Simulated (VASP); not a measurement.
**TiO2: single point with PBE exchange alone**

TiO2:

```xyz
12
Lattice="6.0280 -1.8450 0.0000 6.0280 1.8450 0.0000 -1.8890 0.0000 6.1998" Properties=species:S:1:pos:R:3 pbc="T T T"
Ti   10.3041    0.0000    1.7955
Ti    1.8183    0.0000    1.7593
Ti   -0.1372    0.0000    4.4043
Ti    8.3486    0.0000    4.4405
O     3.8092    0.0000    1.8190
O     1.9440    0.0000    4.0453
O     8.5747    0.0000    6.1706
O     8.2229    0.0000    2.1544
O    10.1623    0.0000    3.9060
O     1.5923    0.0000    0.0292
O     6.3578    0.0000    4.3808
O     0.0046    0.0000    2.2938
```

| Item | Value |
| --- | --- |
| Program | VASP 6.6.1 |
| Task | single point |
| Functional | PBE exchange alone |
| Potentials or basis | VASP PAW PBE potentials, release 64 (Ti_sv, O) |
| Cutoff | 520 eV |
| k mesh | 8 × 8 × 4 |
| Occupations | fermi-dirac, width 0.05 eV |
| Spin | no spin polarisation |

```
Pressure               : 30.4 GPa
Largest force          : 0.612 eV/Å
Band gap on the k mesh : 2.98 eV (least direct gap 3.17 eV)
```

Forces on the atoms (eV/Å):
```
Ti  -0.115  0.000  0.116
Ti  -0.186  0.000  0.452
Ti   0.115  0.000 -0.116
Ti   0.186  0.000 -0.452
O    0.545  0.000 -0.023
O    0.427  0.000  0.021
O    0.454  0.000  0.411
O   -0.427  0.000 -0.021
O   -0.303  0.000  0.099
O   -0.454  0.000 -0.411
O   -0.545  0.000  0.023
O    0.303  0.000 -0.099
```

Stress tensor (GPa, compression positive):
```
30.34  0.00  0.29
 0.00 29.14  0.00
 0.29  0.00 31.75
```

Levels at points of the mesh, in eV from the valence-band top:
```csv
k point,band 46,band 47,band 48,band 49,band 50,band 51
"(0.00, 0.00, 0.00)",-0.72,-0.32,-0.20,2.98,3.36,3.60
"(0.50, 0.00, 0.00)",-0.44,-0.21,-0.13,3.39,3.44,3.91
"(0.50, 0.50, 0.00)",-0.57,-0.38,-0.12,3.14,3.19,3.73
"(0.00, 0.00, 0.50)",-0.61,-0.57,-0.42,3.11,3.38,3.57
"(0.50, 0.00, 0.50)",-0.50,-0.10,0.00,3.43,3.49,3.75
"(0.50, 0.50, 0.50)",-0.34,-0.23,-0.19,3.26,3.38,3.53
```

Run time: 13 min on 1 thread of Intel(R) Xeon(R) Platinum 8488C (Sapphire Rapids), with other jobs on the host, peak memory 0.62 GiB.

Caveat: the cell stands under pressure. A k mesh can miss the band edges.
